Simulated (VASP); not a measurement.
# HoO3 (P4/mmm) in VASP: notebook, part 3 of 3

VASP 6.6.1.

## Step 4: Single point, PBE

This run uses another cell than the first one, of 12.02 Å³/atom.

File INCAR:

```
SYSTEM = HoO3
PREC = Accurate
ENCUT = 600
EDIFF = 1E-6
ISMEAR = 0
SIGMA = 0.1
LREAL = .False.
LASPH = .True.
NELM = 200
ALGO = Normal
ISIF = 2
LWAVE = .False.
LCHARG = .True.
GGA = PE
LELF = .True.
LVHAR = .True.
NBANDS = 22
GGA_COMPAT = .False.
LMAXMIX = 6
```

File KPOINTS:

```
Automatic mesh
0
Gamma
  14 14 12
  0 0 0
```

File POSCAR:

```
HoO3
1.0
    3.3219149451      0.0000000000      0.0000000000
    0.0000000000      3.3219149451      0.0000000000
    0.0000000000      0.0000000000      4.3579963102
Ho O
1 3
Direct
    0.0000000000      0.0000000000      0.5000000000
    0.5000000000      0.5000000000      0.0000000000
    0.0000000000      0.0000000000      0.0000000000
    0.5000000000      0.5000000000      0.5000000000
```

Potentials or basis: VASP PAW PBE potentials, release 64 (Ho_3, O), 4f in core.

Run with:

```bash
cat potpaw_PBE.64/Ho_3/POTCAR potpaw_PBE.64/O/POTCAR > POTCAR
mpirun -np 1 vasp_std > vasp.out
```

OUTCAR:

```text
SYSTEM = HoO3
   PREC = Accurate
   ENCUT = 600
   EDIFF = 1E-6
   ISMEAR = 0
   LREAL = .False.
   LASPH = .True.
   NELM = 200
   ISIF = 2
   GGA = PE

 ion  position               nearest neighbor table
   1  0.000  0.000  0.500-   3 2.18   3 2.18   4 2.35   4 2.35   4 2.35   4 2.35
   2  0.500  0.500  0.000-
   3  0.000  0.000  0.000-   1 2.18   1 2.18
   4  0.500  0.500  0.500-   1 2.35   1 2.35   1 2.35   1 2.35

  LATTYP: Found a simple tetragonal cell.
 ALAT       =     3.3219149451
 C/A-ratio  =     1.3118928035

  Lattice vectors:

 A1 = (   3.3219149451,   0.0000000000,   0.0000000000)
 A2 = (   0.0000000000,   3.3219149451,   0.0000000000)
 A3 = (   0.0000000000,   0.0000000000,   4.3579963102)

Analysis of symmetry for initial positions (statically):
=====================================================================
 Subroutine PRICEL returns:
 Original cell was already a primitive cell.

 Routine SETGRP: Setting up the symmetry group for a
 simple tetragonal supercell.

 Subroutine GETGRP returns: Found 16 space group operations
 (whereof 16 operations were pure point group operations)
 out of a pool of 16 trial point group operations.

The static configuration has the point symmetry D_4h.

Analysis of symmetry for dynamics (positions and initial velocities):
=====================================================================
 Subroutine PRICEL returns:
 Original cell was already a primitive cell.

 Routine SETGRP: Setting up the symmetry group for a
 simple tetragonal supercell.

 Subroutine GETGRP returns: Found 16 space group operations
 (whereof 16 operations were pure point group operations)
 out of a pool of 16 trial point group operations.

The dynamic configuration has the point symmetry D_4h.

[... 117 lines left out ...]
   ISMEAR =     0;   SIGMA  =   0.10  broadening in eV -4-tet -1-fermi 0-gaus
   EFERMI_NEDOS =   21; number of points for ismear=-14 and -15
   IALGO  =     38    algorithm
   IMIX   =      4    mixing-type and parameters
     AMIX     =   0.40;   BMIX     =  1.00
     AMIX_MAG =   1.60;   BMIX_MAG =  1.00
  volume/ion in A,a.u.               =      12.02        81.13
  Fermi-wavevector in a.u.,A,eV,Ry     =   1.350542  2.552155 24.816536  1.823964
  Thomas-Fermi vector in A             =   2.478038
   LORBIT       =      0    0 simple, 1 ext, 2 COOP (PROOUT), +10 PAW based schemes
   GGA     = PE    functional components
   LHFCALC =     F    Hartree Fock is set to
   AEXX    =    0.0000 exact exchange contribution
   IVDW    =     0    specifies the selected vdW correction
   LEPSILON=     F    determine dielectric tensor
   LRPA    =     F    only Hartree local field effects (RPA)
 non-spin polarized calculation
 Gauss-broadening in eV      SIGMA  =   0.10
  energy-cutoff  :      600.00
  volume of cell :       48.09
 maximum number of plane-waves:      1630
 NGX is ok and might be reduce to    28
   NGX = 13   NGY = 13   NGZ = 17

 number of electron      27.0000009 magnetization

 Free energy of the ion-electron system (eV)
  ---------------------------------------------------
  ext. energy  EPLUGINS =         0.00000000
  ---------------------------------------------------
  free energy    TOTEN  =       -24.47103652 eV

  energy without entropy =      -24.45987528  energy(sigma->0) =      -24.46545590

 E-fermi :   2.7413     XC(G=0): -11.0491

 val. band max:        2.7390725042   @ k =   0.3571   0.3571   0.4167
 cond. band min:       2.7416850003   @ k =   0.2857   0.0714   0.1667
 fundamental gap:      0.0026124961
 Fermi energy:         2.7412987559

 k-point     1 :       0.0000    0.0000    0.0000
  band No.  band energies     occupation
      1     -20.1570      2.00000
      2     -20.0683      2.00000
      3     -20.0683      2.00000
      4     -16.3177      2.00000
      5     -14.8294      2.00000
      6     -12.6486      2.00000
[... 589 lines left out ...]
     21      12.7976      0.00000
     22      16.5031      0.00000

 [... further k-points ...]

------------------------ aborting loop because EDIFF is reached ----------------------------------------

  FORCE on cell =-STRESS in cart. coord.  units (eV):
  Direction    XX          YY          ZZ          XY          YZ          ZX
  --------------------------------------------------------------------------------------
  -------------------------------------------------------------------------------------
  Total        0.1062163      0.1062163      0.4607041      0.0000000      0.0000000     -0.0000000
  in kB        3.5386533      3.5386533     15.3486009      0.0000000      0.0000000     -0.0000000
  external PRESSURE =       7.4753025 kB  Pullay stress =       0.0000000 kB

 VOLUME and BASIS-vectors are now :
 -----------------------------------------------------------------------------
  energy-cutoff  :      600.00
  volume of cell :       48.09
      direct lattice vectors                 reciprocal lattice vectors
     3.321914945  0.000000000  0.000000000     0.301031187  0.000000000  0.000000000
     0.000000000  3.321914945  0.000000000     0.000000000  0.301031187  0.000000000
     0.000000000  0.000000000  4.357996310     0.000000000  0.000000000  0.229463251

 POSITION                                       TOTAL-FORCE (eV/Angst)
 -----------------------------------------------------------------------------------
      0.00000      0.00000      2.17900         0.000000      0.000000      0.000000
      1.66096      1.66096      0.00000         0.000000      0.000000      0.000000
      0.00000      0.00000      0.00000         0.000000      0.000000      0.000000
      1.66096      1.66096      2.17900         0.000000      0.000000      0.000000
 -----------------------------------------------------------------------------------
    total drift:                                0.000000      0.000000      0.000000

  FREE ENERGIE OF THE ION-ELECTRON SYSTEM (eV)
  ---------------------------------------------------
  free  energy   TOTEN  =       -24.4710365155 eV

  energy  without entropy=      -24.4598752823  energy(sigma->0) =      -24.46545590
```

OSZICAR:

```text
N       E                     dE             d eps       ncg     rms          rms(c)
DAV:   1     0.211751652319E+03    0.21175E+03   -0.13608E+04 12504   0.136E+03
DAV:   2    -0.983387397996E+01   -0.22159E+03   -0.20764E+03 17490   0.392E+02
DAV:   3    -0.264107368001E+02   -0.16577E+02   -0.16097E+02 17150   0.104E+02
DAV:   4    -0.266060247290E+02   -0.19529E+00   -0.19433E+00 14554   0.950E+00
DAV:   5    -0.266095776798E+02   -0.35530E-02   -0.35518E-02 15194   0.123E+00    0.298E+01
DAV:   6    -0.258637435449E+02    0.74583E+00   -0.26190E+01 17136   0.290E+01    0.253E+01
DAV:   7    -0.246374197357E+02    0.12263E+01   -0.96428E+00 15320   0.162E+01    0.179E+01
DAV:   8    -0.245786490054E+02    0.58771E-01   -0.22580E+00 17384   0.938E+00    0.587E+00
DAV:   9    -0.245064276695E+02    0.72221E-01   -0.10456E+00 17754   0.643E+00    0.140E+00
DAV:  10    -0.244734240908E+02    0.33004E-01   -0.10041E-01 16590   0.231E+00    0.531E-01
DAV:  11    -0.244717255642E+02    0.16985E-02   -0.97588E-03 14420   0.720E-01    0.312E-01
DAV:  12    -0.244710435648E+02    0.68200E-03   -0.31573E-03 13826   0.367E-01    0.106E-01
DAV:  13    -0.244710618353E+02   -0.18271E-04   -0.35519E-04 14924   0.134E-01    0.623E-02
DAV:  14    -0.244710370548E+02    0.24780E-04   -0.12994E-04 16174   0.708E-02    0.272E-02
DAV:  15    -0.244710377893E+02   -0.73451E-06   -0.12017E-05 17668   0.263E-02    0.116E-02
DAV:  16    -0.244710365539E+02    0.12354E-05   -0.32899E-06  8504   0.105E-02    0.204E-03
DAV:  17    -0.244710365155E+02    0.38417E-07   -0.32525E-07  6438   0.748E-03
   1 F= -.24471037E+02 E0= -.24465456E+02  d E =-.111612E-01
```

It took 2.8 min on 1 thread of Intel Xeon 6975P-C (Granite Rapids), shared host; peak memory 0.4 GiB.

Results:

| Quantity | Value |
| --- | --- |
| Free energy | -24.4710 eV |
| Pressure | 0.7 GPa |
| Band gap on the k mesh | zero (an odd number of electrons rules out a gap without spin polarisation) |

Levels at points of the mesh, in eV from the Fermi level:
```tsv
k point	band 11	band 12	band 13	band 14	band 15	band 16
(0.00, 0.00, 0.00)	-2.42	-1.43	0.49	0.49	0.91	1.15
(0.50, 0.00, 0.00)	-1.64	-1.51	-1.48	-1.34	1.04	4.78
(0.50, 0.50, 0.00)	-2.79	-1.40	0.97	0.97	1.12	3.05
(0.00, 0.00, 0.50)	-2.86	-2.50	-1.47	0.33	0.33	1.03
(0.50, 0.00, 0.50)	-2.04	-1.89	-1.87	-1.82	-1.60	5.35
(0.50, 0.50, 0.50)	-3.15	-2.33	-1.74	0.83	0.83	5.19
```

Caveat: spin-orbit coupling is left out, which moves the levels of the heavy elements; the 4f electrons are frozen in the core, so they carry no moment and show no levels; an odd number of electrons without spin polarisation forces a metal; a magnetic or distorted state may lie lower; the run has no spin polarisation. With open d or f shells a metallic result of PBE can be an artefact of self-interaction; +U or a hybrid may open a gap.

## Step 5: Overview

```tsv
task	cell	k mesh	smearing	gap on the mesh (eV)	pressure (GPa)
relaxation of cell and atoms	relaxed from a = 3.410, b = 3.410, c = 4.223 Å, 4 atoms, atomic positions A	6 × 6 × 4	gaussian 0.1 eV	none	0.2
single point	a = 3.322, b = 4.358, c = 6.644 Å, 8 atoms, atomic positions B	6 × 6 × 4	gaussian 0.2 eV	none	0.9
single point	a = 3.322, b = 3.322, c = 4.358 Å, 4 atoms, atomic positions A	14 × 14 × 12	gaussian 0.1 eV	none	0.7
```

Alike in all rows: level PBE; potentials or basis VASP PAW PBE potentials, release 64 (Ho_3, O), 4f in core; no spin polarisation; cutoff (eV) 600.

Caveats: some runs use coarse meshes; spin-orbit coupling is left out, which moves the levels of the heavy elements; the 4f electrons are frozen in the core, so they carry no moment and show no levels; the run has no spin polarisation; an odd number of electrons without spin polarisation forces a metal (at least some runs); a magnetic or distorted state may lie lower (at least some runs).

Total energies depend on the potentials used, so only differences within one code and one set of settings carry meaning.
